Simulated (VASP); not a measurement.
A run of VASP 6.6.1 is set up as follows.

Contents of INCAR:

```
SYSTEM = B8As9
PREC = Accurate ; ENCUT = 420
EDIFF = 1E-6 ; ISMEAR = -1
SIGMA = 0.05 ; LREAL = .False.
LASPH = .True. ; NELM = 200
ALGO = Normal ; ISIF = 2
LWAVE = .False. ; LCHARG = .False.
ISPIN = 2 ; MAGMOM = 0 0.111 0 0.111 0 0.111 0 0.111 0 0.111 0.111 0.111 0 0 0 0.111 0.111
LORBIT = 11 ; GGA = PS
NELECT = 73.0 ; ISYM = 0
NBANDS = 52 ; GGA_COMPAT = .False.
```

The input KPOINTS:

```
Automatic mesh
0
Gamma
  1 1 1
  0.25 0.25 0.25
```

The input POSCAR:

```
B8As9
1.0
    9.5357640000      0.0000000000      0.0000000000
    0.0000000000      4.7678820000      0.0000000000
    0.0000000000      0.0000000000      4.7678820000
B As
8 9
Direct
    0.0057800000      0.9983820000      0.9945620000
    0.5010290000      0.9973080000      0.9980040000
    0.2492160000      0.4983330000      0.9988880000
    0.7448650000      0.4971690000      0.9978940000
    0.2533030000      0.9850170000      0.4978880000
    0.7532640000      0.9950180000      0.4961960000
    0.0087220000      0.5265720000      0.5065350000
    0.4958170000      0.5050420000      0.4985710000
    0.1215540000      0.2455190000      0.2706670000
    0.6264380000      0.2483840000      0.2452340000
    0.3762390000      0.7481190000      0.2558580000
    0.8769160000      0.7694260000      0.2442330000
    0.3729220000      0.2567210000      0.7462300000
    0.8668130000      0.2486670000      0.7482980000
    0.1373950000      0.7478670000      0.7448890000
    0.6244610000      0.7532510000      0.7539280000
    0.6276460000      0.8756360000      0.2485440000
```

Potentials or basis: VASP PAW PBE potentials, release 64 (B, As).

Launch:

```sh
$ cat potpaw_PBE.64/B/POTCAR potpaw_PBE.64/As/POTCAR > POTCAR
$ mpirun -np 1 vasp_std > vasp.out
```

Question: What does it give for the largest force?

Answer: 25.663 eV/Å.

Question: What does it give for the net moment?

Answer: 0.00 μB per cell.

Forces on the atoms (eV/Å):
```
B     0.180   0.487  -0.067
B    -5.537   1.304  -4.404
B    -0.152  -0.493   0.794
B     0.648  -0.492   0.089
B    -0.120   1.133   0.007
B     5.223   1.052   4.675
B    -0.824  -1.064  -0.327
B     0.432  -0.985   0.598
As    0.296  -0.081  -1.135
As   -0.673  25.654   0.017
As   -3.229  -0.632  -1.056
As    3.855  -1.610   0.084
As    0.095  -0.539   0.074
As    1.348   0.675   0.098
As   -1.092   0.490   0.892
As   -0.314  -2.384  -0.869
As   -0.136 -22.514   0.530
```

Caveat: the k points lie up to 0.66 Å⁻¹ apart; the cell carries a net charge on a neutralising background, which shifts energy and pressure; the PAW data sets were made with another functional, which shifts forces and pressure a little.

Run time: the PBEsol single point behind this (17 atoms in its input) needed 1.9 min on one MPI rank of Intel Xeon 8481C. The host was shared with other jobs, which can slow a run.
